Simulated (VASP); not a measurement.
# PaAs2Ir2 (I4/mmm) in VASP: single point with PBE

Aim: the single point of PaAs2Ir2 with PBE.

All numbers are computed with VASP 6.6.1; they aren't measurements. Logs are shortened: lines on timing, memory, paths and dates and some standing lists are left out, and cuts for length are marked.

## 1. The cell of the first run

It takes space group I4/mmm (No. 139, tetragonal). Conventional cell: a = 4.401 Å, b = 4.401 Å, c = 11.526 Å, α = 90.00°, β = 90.00°, γ = 90.00°. Pa (site symmetry 4/mmm) has 10 As at 3.43 to 4.31 Å and 8 Ir at 3.63 Å and 4 Pa at 4.40 Å within 4.5 Å. Within 3.7 Å of Ir (site symmetry -4m2) lie 4 As at 2.62 Å and 4 Ir at 3.11 Å and 4 Pa at 3.63 Å. As (site symmetry 4mm) has 4 Ir at 2.62 Å and 1 As at 2.90 Å and 4 Pa at 3.43 Å within 3.5 Å.

## 2. Single point, PBE, collinear spin

File INCAR:

```
SYSTEM = PaAs2Ir2
PREC = Accurate ; ENCUT = 520
EDIFF = 1E-7 ; ISMEAR = 0
SIGMA = 0.05 ; LREAL = .FALSE.
LASPH = .TRUE. ; NELM = 150
ALGO = Normal ; ISIF = 2
LWAVE = .FALSE. ; LCHARG = .FALSE.
ISPIN = 2 ; MAGMOM = 2 0 0 0 0
LORBIT = 11 ; LMAXMIX = 6
GGA = PE ; NBANDS = 32
```

File KPOINTS:

```
regular mesh
0
G
  6 6 6
  0 0 0
```

File POSCAR:

```
PaAs2Ir2
1.0
   -2.2006649138      2.2006649138      5.7631274229
    2.2006649138     -2.2006649138      5.7631274229
    2.2006649138      2.2006649138     -5.7631274229
Pa Ir As
1 2 2
Direct
    0.0000000000      0.0000000000      0.0000000000
    0.7500000000      0.2500000000      0.5000000000
    0.2500000000      0.7500000000      0.5000000000
    0.3740000000      0.3740000000      0.0000000000
    0.6260000000      0.6260000000      0.0000000000
```

Potentials or basis: VASP PAW PBE potentials, release 64 (Pa, Ir, As).

Launch:

```
cat potpaw_PBE.64/Pa/POTCAR potpaw_PBE.64/Ir/POTCAR potpaw_PBE.64/As/POTCAR > POTCAR
mpirun -np 1 vasp_std > vasp.out
```

OUTCAR:

```text
SYSTEM = PaAs2Ir2
   PREC = Accurate
   ENCUT = 520
   EDIFF = 1E-7
   ISMEAR = 0
   LREAL = .FALSE.
   LASPH = .TRUE.
   NELM = 150
   ISIF = 2
   ISPIN = 2
   LORBIT = 11
   GGA = PE

 ion  position               nearest neighbor table
   1  0.000  0.000  0.000-
   2  0.750  0.250  0.500-   4 2.62   5 2.62   4 2.62   5 2.62   3 3.11   3 3.11   3 3.11   3 3.11

   3  0.250  0.750  0.500-   4 2.62   5 2.62   4 2.62   5 2.62   2 3.11   2 3.11   2 3.11   2 3.11

   4  0.374  0.374  0.000-   2 2.62   3 2.62   3 2.62   2 2.62   5 2.90
   5  0.626  0.626  0.000-   3 2.62   2 2.62   2 2.62   3 2.62   4 2.90

  LATTYP: Found a body centered tetragonal cell.
 ALAT       =     4.4013298276
 C/A-ratio  =     2.6188118812

  Lattice vectors:

 A1 = (  -2.2006649138,   2.2006649138,   5.7631274229)
 A2 = (   2.2006649138,  -2.2006649138,   5.7631274229)
 A3 = (   2.2006649138,   2.2006649138,  -5.7631274229)

Analysis of symmetry for initial positions (statically):
=====================================================================
 Subroutine PRICEL returns:
 Original cell was already a primitive cell.

 Routine SETGRP: Setting up the symmetry group for a
 body centered tetragonal supercell.

 Subroutine GETGRP returns: Found 16 space group operations
 (whereof 16 operations were pure point group operations)
 out of a pool of 16 trial point group operations.

The static configuration has the point symmetry D_4h.

Analysis of symmetry for dynamics (positions and initial velocities):
=====================================================================
 Subroutine PRICEL returns:
 Original cell was already a primitive cell.

 Routine SETGRP: Setting up the symmetry group for a
 body centered tetragonal supercell.

 Subroutine GETGRP returns: Found 16 space group operations
 (whereof 16 operations were pure point group operations)
 out of a pool of 16 trial point group operations.

The dynamic configuration has the point symmetry D_4h.

Analysis of structural, dynamic, and magnetic symmetry:
=====================================================================
 Subroutine PRICEL returns:
 Original cell was already a primitive cell.

 Routine SETGRP: Setting up the symmetry group for a
 body centered tetragonal supercell.

 Subroutine GETGRP returns: Found 16 space group operations
 (whereof 16 operations were pure point group operations)
 out of a pool of 16 trial point group operations.

The overall configuration has the point symmetry D_4h.

 Subroutine INISYM returns: Found 16 space group operations
 (whereof 16 operations are pure point group operations),
 and found     1 'primitive' translations

----------------------------------------------------------------------------------------

                                     Primitive cell

  volume of cell :     111.6416

  direct lattice vectors                    reciprocal lattice vectors
    -2.200664914  2.200664914  5.763127423     0.000000000  0.227204059  0.086758450
     2.200664914 -2.200664914  5.763127423     0.227204059  0.000000000  0.086758450
     2.200664914  2.200664914 -5.763127423     0.227204059  0.227204059  0.000000000

  length of vectors
     6.549770211  6.549770211  6.549770211     0.243205084  0.243205084  0.321315061

  position of ions in fractional coordinates (direct lattice)
     0.000000000  0.000000000  0.000000000
     0.750000000  0.250000000  0.500000000
     0.250000000  0.750000000  0.500000000
     0.374000000  0.374000000  0.000000000
     0.626000000  0.626000000  0.000000000

  ion indices of the primitive-cell ions
   primitive index   ion index
                 1           1
                 2           2
                 3           3
                 4           4
                 5           5

----------------------------------------------------------------------------------------

 KPOINTS: regular mesh

Automatic generation of k-mesh.
 Grid dimensions read from file:
 generate k-points for:    6    6    6

 Generating k-lattice:

  Cartesian coordinates                     Fractional coordinates (reciprocal lattice)
     0.000000000  0.037867343  0.014459742     0.166666667  0.000000000  0.000000000
     0.037867343  0.000000000  0.014459742     0.000000000  0.166666667  0.000000000
     0.037867343  0.037867343  0.000000000     0.000000000  0.000000000  0.166666667

  Length of vectors
     0.040534181  0.040534181  0.053552510

  Shift w.r.t. Gamma in fractional coordinates (k-lattice)
     0.000000000  0.000000000  0.000000000

 Subroutine IBZKPT returns following result:
 ===========================================

 Found     30 irreducible k-points:

 Following reciprocal coordinates:
            Coordinates               Weight
  0.000000  0.000000  0.000000      1.000000
  0.166667  0.000000 -0.000000      8.000000
  0.333333  0.000000  0.000000      8.000000
  0.500000  0.000000 -0.000000      4.000000
  0.166667  0.166667 -0.000000      8.000000
  0.333333  0.166667  0.000000     16.000000
[... 16 lines left out ...]
 -0.333333 -0.333333  0.166667      8.000000
 -0.166667 -0.333333  0.166667      8.000000
 [... further k-points ...]
   k-points           NKPTS =     30   k-points in BZ     NKDIM =     30   number of bands    NBANDS=     32
   number of dos      NEDOS =    301   number of ions     NIONS =      5
   total plane-waves  NPLWV = 125000
   dimension x,y,z NGX =    50 NGY =   50 NGZ =   50
   dimension x,y,z NGXF=   100 NGYF=  100 NGZF=  100
   ions per type =               1   2   2
   NGX,Y,Z   is equivalent  to a cutoff of  12.69, 12.69, 12.69 a.u.
   NGXF,Y,Z  is equivalent  to a cutoff of  25.38, 25.38, 25.38 a.u.
 SYSTEM =  PaAs2Ir2
   PREC   = accura    normal or accurate (medium, high low for compatibility)
   ISTART =      0    job   : 0-new  1-cont  2-samecut
   ICHARG =      2    charge: 1-file 2-atom 10-const
   ISPIN  =      2    spin polarized calculation?
   LNONCOLLINEAR =      F non collinear calculations
   LSORBIT =      F    spin-orbit coupling
   LASPH  =      T    aspherical Exc in radial PAW
   ENCUT  =  520.0 eV  38.22 Ry    6.18 a.u.  12.18 12.18 12.18*2*pi/ulx,y,z
   NELM   =    150;   NELMIN=  2; NELMDL= -5     # of ELM steps
   EDIFF  = 0.1E-06   stopping-criterion for ELM
   LREAL  =      F    real-space projection
   EDIFFG = 0.1E-05   stopping-criterion for IOM
   NSW    =      0    number of steps for IOM
   IBRION =     -1    ionic relax: 0-MD 1-quasi-New 2-CG
   NFREE  =      0    steps in history (QN), initial steepest desc. (CG)
   ISIF   =      2    stress and relaxation
   ISYM   =      2    0-nonsym 1-usesym 2-fastsym
   POTIM  = 0.5000    time-step for ionic-motion
   TEBEG  =    0.0;   TEEND  =   0.0 temperature during run
   PSTRESS=    0.0 pullay stress
   NELECT =      41.0000    total number of electrons
   NUPDOWN=      -1.0000    fix difference up-down
   EMIN   =  10.00;   EMAX   =-10.00  energy-range for DOS
[... 5 lines left out ...]
     AMIX     =   0.40;   BMIX     =  1.00
     AMIX_MAG =   1.60;   BMIX_MAG =  1.00
  volume/ion in A,a.u.               =      22.33       150.68
  Fermi-wavevector in a.u.,A,eV,Ry     =   1.172359  2.215438 18.700208  1.374427
  Thomas-Fermi vector in A             =   2.308789
   LORBIT       =     11    0 simple, 1 ext, 2 COOP (PROOUT), +10 PAW based schemes
   GGA     = PE    functional components
   LHFCALC =     F    Hartree Fock is set to
   AEXX    =    0.0000 exact exchange contribution
   IVDW    =     0    specifies the selected vdW correction
   LEPSILON=     F    determine dielectric tensor
   LRPA    =     F    only Hartree local field effects (RPA)
 spin polarized calculation
 Gauss-broadening in eV      SIGMA  =   0.05
  energy-cutoff  :      520.00
  volume of cell :      111.64
 maximum number of plane-waves:      3036
 NGX is ok and might be reduce to    50
   NGX = 25   NGY = 25   NGZ = 25

 number of electron      41.0000001 magnetization       1.0102090

 Free energy of the ion-electron system (eV)
  ---------------------------------------------------
  ext. energy  EPLUGINS =         0.00000000
  ---------------------------------------------------
  free energy    TOTEN  =       -36.91047072 eV

  energy without entropy =      -36.90077746  energy(sigma->0) =      -36.90562409

 E-fermi :   7.3606     XC(G=0): -11.0690

 val. band max:        7.3573588071   @ k =  -0.1667   0.1667   0.1667
 cond. band min:       7.3612910909   @ k =  -0.3333   0.1667  -0.0000
 fundamental gap:      0.0039322839
 Fermi energy:         7.3605570277

 spin component 1

 k-point     1 :       0.0000    0.0000    0.0000
  band No.  band energies     occupation
      1     -35.6432      1.00000
      2     -11.9891      1.00000
      3     -11.8974      1.00000
      4     -11.8974      1.00000
      5      -5.4034      1.00000
      6      -3.5532      1.00000
[... 829 lines left out ...]
     31       9.5945      0.00000
     32      10.0668      0.00000

 [... further k-points ...]

 spin component 2

 k-point     1 :       0.0000    0.0000    0.0000
  band No.  band energies     occupation
      1     -35.1059      1.00000
      2     -11.6075      1.00000
      3     -11.4948      1.00000
      4     -11.4948      1.00000
      5      -5.3912      1.00000
      6      -3.5524      1.00000
[... 829 lines left out ...]
     31       9.7436      0.00000
     32      10.2164      0.00000

 [... further k-points ...]

------------------------ aborting loop because EDIFF is reached ----------------------------------------

  FORCE on cell =-STRESS in cart. coord.  units (eV):
  Direction    XX          YY          ZZ          XY          YZ          ZX
  --------------------------------------------------------------------------------------
  -------------------------------------------------------------------------------------
  Total      -15.1145097    -15.1145097    -11.8285547      0.0000000      0.0000000      0.0000000
  in kB     -216.9095104   -216.9095104   -169.7525129      0.0000000      0.0000000      0.0000000
  external PRESSURE =    -201.1905112 kB  Pullay stress =       0.0000000 kB

 VOLUME and BASIS-vectors are now :
 -----------------------------------------------------------------------------
  energy-cutoff  :      520.00
  volume of cell :      111.64
      direct lattice vectors                 reciprocal lattice vectors
    -2.200664914  2.200664914  5.763127423     0.000000000  0.227204059  0.086758450
     2.200664914 -2.200664914  5.763127423     0.227204059  0.000000000  0.086758450
     2.200664914  2.200664914 -5.763127423     0.227204059  0.227204059  0.000000000

 POSITION                                       TOTAL-FORCE (eV/Angst)
 -----------------------------------------------------------------------------------
      0.00000      0.00000      0.00000        -0.000000     -0.000000      0.000000
      0.00000      2.20066      2.88156        -0.000000     -0.000000      0.000000
      2.20066      0.00000      2.88156        -0.000000     -0.000000      0.000000
      0.00000      0.00000      4.31082         0.000000      0.000000     -0.377339
      0.00000      0.00000      7.21544         0.000000      0.000000      0.377339
 -----------------------------------------------------------------------------------
    total drift:                               -0.000000     -0.000000      0.000000

  FREE ENERGIE OF THE ION-ELECTRON SYSTEM (eV)
  ---------------------------------------------------
  free  energy   TOTEN  =       -36.9104707227 eV

  energy  without entropy=      -36.9007774573  energy(sigma->0) =      -36.90562409

 total charge

# of ion       s       p       d       f       tot
--------------------------------------------------
    1        2.090   5.802   0.827   1.450  10.170
    2        0.550   0.441   7.027   0.000   8.018
    3        0.550   0.441   7.027   0.000   8.018
    4        1.234   1.348   0.085   0.000   2.666
    5        1.234   1.348   0.085   0.000   2.666
--------------------------------------------------
tot          5.659   9.380  15.049   1.450  31.539

 magnetization (x)

# of ion       s       p       d       f       tot
--------------------------------------------------
    1        0.010   0.015   0.041   0.857   0.923
    2       -0.001   0.000  -0.013   0.000  -0.014
    3       -0.001   0.000  -0.013   0.000  -0.014
    4       -0.001  -0.001   0.001   0.000  -0.001
    5       -0.001  -0.001   0.001   0.000  -0.001
--------------------------------------------------
tot          0.006   0.013   0.017   0.857   0.893
```

Run time: 7.4 min. Hardware: 1 thread of Intel Xeon Platinum 8488C (Sapphire Rapids), shared host; peak memory 0.58 GiB.

What came out:

```yaml
Free_energy: -36.9105 eV
Pressure: -20.1 GPa
Largest_force: 0.377 eV/Å
Band_gap_on_the_k_mesh: zero (filled and empty bands overlap)
Net_moment: 1.01 μB per cell
Site_moments: Pa +0.92; Ir -0.01; As -0.00 μB
Valence_electrons_inside_the_program's_atomic_spheres: Pa 10.17; Ir 8.02; As 2.67
```

Forces on the atoms (eV/Å):
```
Pa   0.000  0.000  0.000
Ir   0.000  0.000  0.000
Ir   0.000  0.000  0.000
As   0.000  0.000 -0.377
As   0.000  0.000  0.377
```

Stress tensor (GPa, compression positive):
```
-21.69   0.00   0.00
  0.00 -21.69   0.00
  0.00   0.00 -16.98
```

Caveat: the cell stands under tension; spin-orbit coupling is left out, which moves the levels of the heavy elements.
